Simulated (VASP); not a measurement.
Write the native input for VASP 6.6.1 that does the following.

```yaml
Task: single point
Functional: PBEsol
Potentials_or_basis: VASP PAW PBE potentials, release 64 (Sc_sv)
Cutoff: 500 eV
k_mesh: 5 × 5 × 7
Occupations: gaussian, width 0.1 eV
Spin: no spin polarisation
Dipole_correction: no
Further_INCAR_settings: ALGO = Normal; EDIFF = 1e-06; NBANDS = 30
```

The structure of Sc lies in POSCAR:

```
Sc
1.0
    4.6660732446      0.0000000000      0.0000000000
    0.0000000000      4.6660732446      0.0000000000
    0.0000000000      0.0000000000      3.1370217585
Sc
4
Direct
    0.0000000000      0.0000000000      0.0000000000
    0.5000000000      0.5000000000      0.0000000000
    0.0000000000      0.5000000000      0.6250000000
    0.5000000000      0.0000000000      0.3750000000
```

These files were run (other wordings do the same):

INCAR

```
SYSTEM = Sc
ALGO = Normal ; EDIFF = 1E-6
ENCUT = 500 ; GGA = PS
GGA_COMPAT = .False. ; ISIF = 2
ISMEAR = 0 ; LASPH = .True.
LCHARG = .False. ; LREAL = .False.
LWAVE = .False. ; NBANDS = 30
NELM = 120 ; PREC = Accurate
SIGMA = 0.1
```

KPOINTS

```
k-points
0
Gamma
  5 5 7
  0 0 0
```

Potentials or basis: VASP PAW PBE potentials, release 64 (Sc_sv).

The run is started by

```sh
$ cat potpaw_PBE.64/Sc_sv/POTCAR > POTCAR
$ mpirun -np 1 vasp_std > vasp.out
```

Results of the run:

The pressure is 25.3 GPa and the largest force is 0.690 eV/Å. The band gap on the k mesh is zero (bands 22 and 23 overlap by 1.16 eV).

Caveat: the stress differs along the axes, from 21 to 28 GPa; the PAW data sets were made with another functional, which shifts forces and pressure a little.

It took 38 s on 1 thread of Intel Xeon 8481C, on a shared host, peak memory 0.19 GiB.
